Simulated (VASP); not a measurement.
# BiO5 (F-43m) in VASP: notebook

BiO5 is run at these levels: PBE; tasks: relaxation of cell and atoms.

Program: VASP 6.6.1. These are calculated values, not measurements. Logs are shortened: lines on timing, memory, paths and dates and some standing lists are left out, and cuts for length are marked.

**1. The cell of the first run**

It takes space group F-43m (No. 216, cubic). The conventional cell has a = 6.677 Å, b = 6.677 Å, c = 6.677 Å, α = 90.00°, β = 90.00°, γ = 90.00°. Bi (site symmetry -43m) has 16 O at 2.77 to 2.89 Å within 3.6 Å. O (site symmetry -43m) has 12 O at 2.77 Å and 4 Bi at 2.89 Å within 3.6 Å. Within 3.1 Å of O (site symmetry 3m) lie 9 O at 2.36 to 2.77 Å and 3 Bi at 2.77 Å.

The cell was built from a structure type or drawn by symmetry, and may not be a known phase.

**2. Relaxation of cell and atoms, PBE**

The input, INCAR:

```
SYSTEM = BiO5
PREC = Accurate
ENCUT = 600
EDIFF = 1E-7
ISMEAR = 0
SIGMA = 0.2
LREAL = .False.
LASPH = .True.
NELM = 120
ALGO = Normal
ISIF = 3
LWAVE = .False.
LCHARG = .False.
GGA = PE
IBRION = 2
NSW = 36
EDIFFG = -0.08
GGA_COMPAT = .False.
NELMIN = 4
```

The input, KPOINTS:

```
Automatic mesh
0
Gamma
  4 4 4
  0 0 0
```

The input, POSCAR:

```
BiO5
1.0
    0.0000000000      3.3385625100      3.3385625100
    3.3385625100      0.0000000000      3.3385625100
    3.3385625100      3.3385625100      0.0000000000
Bi O
1 5
Direct
    0.0000000000      0.0000000000      0.0000000000
    0.2500000000      0.2500000000      0.2500000000
    0.1250000000      0.6250000000      0.6250000000
    0.6250000000      0.6250000000      0.6250000000
    0.6250000000      0.1250000000      0.6250000000
    0.6250000000      0.6250000000      0.1250000000
```

Potentials or basis: VASP PAW PBE potentials, release 64 (Bi_d, O).

Started as:

```sh
cat potpaw_PBE.64/Bi_d/POTCAR potpaw_PBE.64/O/POTCAR > POTCAR
mpirun -np 1 vasp_std > vasp.out
```

OUTCAR:

```text
SYSTEM = BiO5
   PREC = Accurate
   ENCUT = 600
   EDIFF = 1E-7
   ISMEAR = 0
   LREAL = .False.
   LASPH = .True.
   NELM = 120
   ISIF = 3
   GGA = PE
   IBRION = 2
   NSW = 36
   EDIFFG = -0.08
   NELMIN = 4

 ion  position               nearest neighbor table
   1  0.000  0.000  0.000-   5 2.77   6 2.77   3 2.77   6 2.77   3 2.77   5 2.77   4 2.77   4 2.77
                             4 2.77   3 2.77   5 2.77   6 2.77   2 2.89   2 2.89   2 2.89   2 2.89
   2  0.250  0.250  0.250-   1 2.89   1 2.89   1 2.89   1 2.89
   3  0.125  0.625  0.625-   1 2.77   1 2.77   1 2.77
   4  0.625  0.625  0.625-   1 2.77   1 2.77   1 2.77
   5  0.625  0.125  0.625-   1 2.77   1 2.77   1 2.77
   6  0.625  0.625  0.125-   1 2.77   1 2.77   1 2.77

  LATTYP: Found a face centered cubic cell.
 ALAT       =     6.6771250200

  Lattice vectors:

 A1 = (   0.0000000000,   3.3385625100,   3.3385625100)
 A2 = (   3.3385625100,   0.0000000000,   3.3385625100)
 A3 = (   3.3385625100,   3.3385625100,   0.0000000000)

Analysis of symmetry for initial positions (statically):
=====================================================================
 Subroutine PRICEL returns:
 Original cell was already a primitive cell.

 Routine SETGRP: Setting up the symmetry group for a
 face centered cubic supercell.

 Subroutine GETGRP returns: Found 24 space group operations
 (whereof 24 operations were pure point group operations)
 out of a pool of 48 trial point group operations.

The static configuration has the point symmetry T_d .

Analysis of symmetry for dynamics (positions and initial velocities):
=====================================================================
 Subroutine PRICEL returns:
 Original cell was already a primitive cell.

 Routine SETGRP: Setting up the symmetry group for a
 face centered cubic supercell.

 Subroutine GETGRP returns: Found 24 space group operations
 (whereof 24 operations were pure point group operations)
 out of a pool of 48 trial point group operations.

The dynamic configuration has the point symmetry T_d .

 Subroutine INISYM returns: Found 24 space group operations
 (whereof 24 operations are pure point group operations),
 and found     1 'primitive' translations

----------------------------------------------------------------------------------------

                                     Primitive cell

  volume of cell :      74.4232

  direct lattice vectors                    reciprocal lattice vectors
     0.000000000  3.338562510  3.338562510    -0.149765056  0.149765056  0.149765056
     3.338562510  0.000000000  3.338562510     0.149765056 -0.149765056  0.149765056
     3.338562510  3.338562510  0.000000000     0.149765056  0.149765056 -0.149765056

  length of vectors
     4.721440380  4.721440380  4.721440380     0.259400686  0.259400686  0.259400686

  position of ions in fractional coordinates (direct lattice)
     0.000000000  0.000000000  0.000000000
     0.250000000  0.250000000  0.250000000
     0.125000000  0.625000000  0.625000000
     0.625000000  0.625000000  0.625000000
     0.625000000  0.125000000  0.625000000
     0.625000000  0.625000000  0.125000000

  ion indices of the primitive-cell ions
   primitive index   ion index
                 1           1
                 2           2
                 3           3
                 4           4
                 5           5
                 6           6

----------------------------------------------------------------------------------------

 KPOINTS: Automatic mesh

Automatic generation of k-mesh.
 Grid dimensions read from file:
 generate k-points for:    4    4    4

 Generating k-lattice:

  Cartesian coordinates                     Fractional coordinates (reciprocal lattice)
    -0.037441264  0.037441264  0.037441264     0.250000000  0.000000000  0.000000000
     0.037441264 -0.037441264  0.037441264     0.000000000  0.250000000  0.000000000
     0.037441264  0.037441264 -0.037441264     0.000000000  0.000000000  0.250000000

  Length of vectors
     0.064850171  0.064850171  0.064850171

  Shift w.r.t. Gamma in fractional coordinates (k-lattice)
     0.000000000  0.000000000  0.000000000

 Subroutine IBZKPT returns following result:
 ===========================================

 Found      8 irreducible k-points:

 Following reciprocal coordinates:
            Coordinates               Weight
  0.000000  0.000000  0.000000      1.000000
  0.250000  0.000000  0.000000      8.000000
  0.500000  0.000000  0.000000      4.000000
  0.250000  0.250000  0.000000      6.000000
  0.500000  0.250000  0.000000     24.000000
 -0.250000  0.250000  0.000000     12.000000
  0.500000  0.500000  0.000000      3.000000
 -0.250000  0.500000  0.250000      6.000000
   k-points           NKPTS =      8   k-points in BZ     NKDIM =      8   number of bands    NBANDS=     27
   number of dos      NEDOS =    301   number of ions     NIONS =      6
   total plane-waves  NPLWV =  64000
   dimension x,y,z NGX =    40 NGY =   40 NGZ =   40
   dimension x,y,z NGXF=    80 NGYF=   80 NGZF=   80
   ions per type =               1   5
   NGX,Y,Z   is equivalent  to a cutoff of  14.08, 14.08, 14.08 a.u.
   NGXF,Y,Z  is equivalent  to a cutoff of  28.17, 28.17, 28.17 a.u.
 SYSTEM =  BiO5
   PREC   = accura    normal or accurate (medium, high low for compatibility)
   ISTART =      0    job   : 0-new  1-cont  2-samecut
   ICHARG =      2    charge: 1-file 2-atom 10-const
   ISPIN  =      1    spin polarized calculation?
   LNONCOLLINEAR =      F non collinear calculations
   LSORBIT =      F    spin-orbit coupling
   LASPH  =      T    aspherical Exc in radial PAW
   ENCUT  =  600.0 eV  44.10 Ry    6.64 a.u.   9.43  9.43  9.43*2*pi/ulx,y,z
   NELM   =    120;   NELMIN=  4; NELMDL= -5     # of ELM steps
   EDIFF  = 0.1E-06   stopping-criterion for ELM
   LREAL  =      F    real-space projection
   EDIFFG = -.8E-01   stopping-criterion for IOM
   NSW    =     36    number of steps for IOM
   IBRION =      2    ionic relax: 0-MD 1-quasi-New 2-CG
   NFREE  =      1    steps in history (QN), initial steepest desc. (CG)
   ISIF   =      3    stress and relaxation
   ISYM   =      2    0-nonsym 1-usesym 2-fastsym
   POTIM  = 0.5000    time-step for ionic-motion
   TEBEG  =    0.0;   TEEND  =   0.0 temperature during run
   PSTRESS=    0.0 pullay stress
   NELECT =      45.0000    total number of electrons
   NUPDOWN=      -1.0000    fix difference up-down
   EMIN   =  10.00;   EMAX   =-10.00  energy-range for DOS
   EFERMI =   0.00;   METHOD = LEGACY
   ISMEAR =     0;   SIGMA  =   0.20  broadening in eV -4-tet -1-fermi 0-gaus
   EFERMI_NEDOS =   21; number of points for ismear=-14 and -15
   IALGO  =     38    algorithm
   IMIX   =      4    mixing-type and parameters
     AMIX     =   0.40;   BMIX     =  1.00
     AMIX_MAG =   1.60;   BMIX_MAG =  1.00
  volume/ion in A,a.u.               =      12.40        83.71
  Fermi-wavevector in a.u.,A,eV,Ry     =   1.384340  2.616024 26.074174  1.916398
  Thomas-Fermi vector in A             =   2.508854
   LORBIT       =      0    0 simple, 1 ext, 2 COOP (PROOUT), +10 PAW based schemes
   GGA     = PE    functional components
   LHFCALC =     F    Hartree Fock is set to
   AEXX    =    0.0000 exact exchange contribution
   IVDW    =     0    specifies the selected vdW correction
   LEPSILON=     F    determine dielectric tensor
   LRPA    =     F    only Hartree local field effects (RPA)
 conjugate gradient relaxation of ions
 non-spin polarized calculation
 Gauss-broadening in eV      SIGMA  =   0.20
  energy-cutoff  :      600.00
  volume of cell :       74.42
 maximum number of plane-waves:      2502
 NGX is ok and might be reduce to    40
   NGX = 19   NGY = 19   NGZ = 19

--------------------------------------- Ionic step        1  -------------------------------------------

 number of electron      45.0000000 magnetization

 Free energy of the ion-electron system (eV)
  ---------------------------------------------------
  ext. energy  EPLUGINS =         0.00000000
  ---------------------------------------------------
  free energy    TOTEN  =       -21.75000411 eV

  energy without entropy =      -21.47424124  energy(sigma->0) =      -21.61212268

------------------------ aborting loop because EDIFF is reached ----------------------------------------

  FORCE on cell =-STRESS in cart. coord.  units (eV):
  Direction    XX          YY          ZZ          XY          YZ          ZX
  --------------------------------------------------------------------------------------
  -------------------------------------------------------------------------------------
  Total       -6.9971884     -6.9971884     -6.9971884      0.0000000     -0.0000000      0.0000000
  in kB     -150.6349054   -150.6349054   -150.6349054      0.0000000     -0.0000000      0.0000000
  external PRESSURE =    -150.6349054 kB  Pullay stress =       0.0000000 kB
[... 185 lines left out ...]
  energy  without entropy=      -22.1081898379  energy(sigma->0) =      -22.23528443

--------------------------------------- Ionic step        6  -------------------------------------------

 number of electron      44.9999993 magnetization

 Free energy of the ion-electron system (eV)
  ---------------------------------------------------
  ext. energy  EPLUGINS =         0.00000000
  ---------------------------------------------------
  free energy    TOTEN  =       -22.36662202 eV

  energy without entropy =      -22.11969687  energy(sigma->0) =      -22.24315945

 E-fermi :   4.7361     XC(G=0): -11.7856

 val. band max:        4.7326794106   @ k =   0.5000   0.5000   0.0000
 cond. band min:       4.7785549532   @ k =  -0.2500   0.5000   0.2500
 fundamental gap:      0.0458755426
 Fermi energy:         4.7361450046

 k-point     1 :       0.0000    0.0000    0.0000
  band No.  band energies     occupation
      1     -17.2199      2.00000
      2     -17.2199      2.00000
      3     -17.2199      2.00000
      4     -17.2038      2.00000
      5     -17.2038      2.00000
      6     -15.0609      2.00000
[... 262 lines left out ...]
  FREE ENERGIE OF THE ION-ELECTRON SYSTEM (eV)
  ---------------------------------------------------
  free  energy   TOTEN  =       -22.3666220207 eV

  energy  without entropy=      -22.1196968713  energy(sigma->0) =      -22.24315945

 reached required accuracy - stopping structural energy minimisation
```

Wall time 63 s (1 thread of Intel Xeon 6975P-C (Granite Rapids), shared host); peak memory 0.24 GiB.

Results:

```yaml
Free_energy: -22.3666 eV
Relaxed_volume: 10.55 Å³/atom
Relaxed_cell: a = 4.473 Å, b = 4.473 Å, c = 4.473 Å, α = 60.00°, β = 60.00°, γ = 60.00°
Space_group_after_relaxing_to_0.1_Å: F-43m (No. 216)
Energy_gained_by_relaxing: 102.8 meV/atom
Ionic_steps: 6
Pressure_after_relaxing: -0.3 GPa
Band_gap_on_the_k_mesh: zero (an odd number of electrons rules out a gap without spin polarisation)
```

Step by step:
```tsv
step	energy change (eV)	largest force (eV/Å)	pressure (GPa)	volume (Å³)
1	0.0000	0.0639	-15.06	74.42
2	-0.6080	0.1050	1.41	62.56
3	-0.6110	0.0940	0.04	63.20
4	-0.6108	0.0904	-0.40	63.41
5	-0.6124	0.0850	-0.39	63.38
6	-0.6166	0.0701	-0.31	63.29
```

Final structure:
```
Bi O
1.0
     0.00000    3.16309    3.16309
     3.16309    0.00000    3.16309
     3.16309    3.16309    0.00000
Bi O
1 5
Direct
  0.00000 0.00000 0.00000
  0.25000 0.25000 0.25000
  0.12903 0.62366 0.62366
  0.62366 0.62366 0.62366
  0.62366 0.12903 0.62366
  0.62366 0.62366 0.12903
```

Levels at points of the mesh, in eV from the Fermi level:
| k point | band 21 | band 22 | band 23 | band 24 | band 25 | band 26 |
| --- | --- | --- | --- | --- | --- | --- |
| (0.00, 0.00, 0.00) | 0.43 | 0.43 | 0.43 | 1.15 | 1.15 | 1.15 |
| (0.50, 0.00, 0.00) | -0.51 | -0.03 | -0.03 | 0.45 | 1.20 | 1.20 |
| (0.50, 0.50, 0.00) | -0.76 | -0.30 | 0.00 | 0.00 | 1.02 | 1.02 |

Caveat: the k points lie up to 0.43 Å⁻¹ apart in the final cell, too coarse for converged energies and pressures of a metal; spin-orbit coupling is left out, which moves the levels of the heavy elements; an odd number of electrons without spin polarisation forces a metal; a magnetic or distorted state may lie lower.

(Part 1 of 2 ends here.)
